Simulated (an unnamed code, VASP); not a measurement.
PbI2 in VASP and in the unnamed code

INCAR

```
ALGO     = Normal         # electronic algorithm
EDIFF    = 1E-6           # SCF threshold, eV
ENCUT    = 500            # plane-wave cutoff, eV
GGA      = PE             # functional
GGA_COMPAT= False        
ISIF     = 2              # what is computed and relaxed
ISMEAR   = 0              # smearing method
LASPH    = True           # aspherical terms in the spheres
LCHARG   = True           # write CHGCAR
LELF     = True           # ELF
LREAL    = False          # projectors in reciprocal space
LVHAR    = True         
LWAVE    = False          # write WAVECAR
NBANDS   = 21             # bands
NELM     = 120            # most SCF steps
PREC     = Accurate       # precision mode
SIGMA    = 0.01           # smearing width, eV
```

Contents of KPOINTS:

```
k-points
0
Gamma
  4 4 3
```

The input POSCAR:

```
PbI2
1.0
    4.5550000000      0.0000000000      0.0000000000
   -2.2775000000      3.9447460000      0.0000000000
    0.0000000000      0.0000000000      6.9770000000
Pb I
1 2
Direct
    0.0000000000      0.0000000000      0.0000000000
    0.3396708770      0.6793417540      0.2650000000
    0.6666666667      0.3333333333      0.7350000000
```

Input for the unnamed code:

```yaml
crystal:
  lattice:
    - [4.555, 0.0, 0.0]
    - [-2.2775, 3.944746, 0.0]
    - [0.0, 0.0, 6.977]
  atoms:
    - { symbol: Pb, position: [0.0, 0.0, 0.0] }
    - { symbol: I, position: [0.33967087699267157, 0.6793417539853431, 0.265] }
    - { symbol: I, position: [0.6666666666666666, 0.3333333333333333, 0.735] }
basis:
  ecutwfc: 462.593566181796
kpoints:
  mp_grid:
    grid: [4, 4, 3]
hamiltonian:
  xc: pbe
scf:
  occupations:
    method: fixed
output:
  forces: true
```

Alike in both runs: task single point; functional PBE; k mesh 4 × 4 × 3; no spin polarisation.

|  | VASP | unnamed code |
| --- | --- | --- |
| version | VASP 6.6.1 | unnamed code |
| potentials or method | VASP PAW PBE potentials, release 64 (Pb_d, I), cutoff 500 eV | plane waves, PAW |
| occupations | gaussian, width 0.01 eV | fixed |
| valence electrons in the cell | 28 | 48 |

The unnamed code gave:

```
rms of the force components (eV/Å) : 0.094
```

Question: Estimate VASP's values.

Answer: rms of the force components (eV/Å): 0.093.

Atom by atom the forces differ by 0.000 eV/Å (rms over components). VASP's potentials hold 28 valence electrons a cell and the unnamed code's 48, so a difference there can come from the potentials and not from the codes.

Neither program's run includes spin-orbit coupling.
